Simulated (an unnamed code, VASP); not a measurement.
**Two plane-wave programs on Sc**

```
CELL_PARAMETERS angstrom
3.30880 0.00000 0.00000
-1.65440 2.86550 0.00000
0.00000 0.00000 5.26800
ATOMIC_POSITIONS crystal
Sc 0.25481 0.50963 0.25000
Sc 0.66667 0.33333 0.75000
```

Alike in both runs: task single point; functional PBE; k mesh 18 × 18 × 10; occupations gaussian, width 0.15 eV; no spin polarisation.

|  | VASP | unnamed code |
| --- | --- | --- |
| version | VASP 6.6.1 | unnamed code |
| potentials or method | VASP PAW PBE potentials, release 64 (Sc_sv) | scalar-relativistic, plane waves, PAW |
| plane-wave cutoff (eV) | 520 | 420 |
| valence electrons in the cell | 22 | 22 |

|  | VASP | unnamed code | unnamed code less VASP |
| --- | --- | --- | --- |
| gap on the k mesh at the Fermi level (eV) | none | none | - |
| pressure (GPa) | -0.5 | -0.5 | -0.03 |
| traceless stress, the component that is largest in VASP (GPa) | -2.60 | -2.60 | +0.001 |
| rms of the force components (eV/Å) | 0.253 | 0.253 | +0.0001 |

Atom by atom the forces differ by 0.000 eV/Å (rms over components). A gap of «none» marks a metal or a gap that the smearing closes. The functional is the same, so the differences come from potentials, cutoffs and numerics.

Time and hardware:

|  | VASP | unnamed code |
| --- | --- | --- |
| wall time | not given | 25 s |
| run on | 1 core | 1 thread |
| processor | Intel Xeon 6975P-C (Granite Rapids) | Arm Neoverse V1 |
| launch command | `mpirun -np 1 vasp_std > vasp.out` | `dft run input.yaml --threads 1 --pin off --max-ram 2560MiB --backend cpu --events-out ev --progress --plain --runs-dir out` |

Each time is that of a single run on a host shared with other jobs, which can slow it. A run may also have computed things that aren't shown. The unnamed code was a development build.
